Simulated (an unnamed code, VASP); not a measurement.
ZnInO: VASP beside the unnamed code

```xyz
6
Lattice="3.9669 0.0000 0.0000 0.0000 3.9669 0.0000 0.0000 0.0000 7.5019" Properties=species:S:1:pos:R:3 pbc="T T T"
Zn    0.0000    0.0000    0.0000
Zn    1.9835    1.9835    0.0000
In    0.0000    1.9835    3.1455
In    1.9835    0.0000    4.3564
O     0.0000    1.9835    7.0287
O     1.9835    0.0000    0.4732
```

Change from the starting cell: species swapped into the ErTiSi type (P4/nmm, No. 129).

Alike in both runs: functional PBE; k mesh 10 × 10 × 6; occupations gaussian, width 0.1 eV; no spin polarisation.

The unnamed code relaxed the structure, and its values are those at the end. VASP's run is a single point on that final structure, the one shown.

|  | VASP | unnamed code |
| --- | --- | --- |
| version | VASP 6.6.1 | unnamed code |
| potentials or method | VASP PAW PBE potentials, release 64 (Zn, In_d, O) | scalar-relativistic, plane waves, PAW |
| plane-wave cutoff (eV) | 520 | 420 |
| valence electrons in the cell | 62 | 62 |

The unnamed code gave:

* gap on the k mesh at the Fermi level (eV): none
* pressure (GPa): 0.0
* rms of the force components (eV/Å): 0.000

Q: Which values does VASP return?

A: gap on the k mesh at the Fermi level (eV): none; pressure (GPa): 0.3; rms of the force components (eV/Å): 0.016.

A gap of «none» marks a metal or a gap that the smearing closes. The functional is the same, so the differences come from potentials, cutoffs and numerics.

Cost of the runs:

- unnamed code: 21 min of wall time on 1 thread of an Intel Xeon at 2.5 GHz (Skylake/Cascade Lake), started by `dft run input.yaml --threads 1 --pin off --max-ram 2560MiB --backend cpu --events-out ev --progress --plain --runs-dir out`.

Each time is that of a single run on a shared host, so it is rough. The unnamed code's time covers its whole relaxation, of 21 steps. The unnamed code was a development build. These times show the scale of the cost.
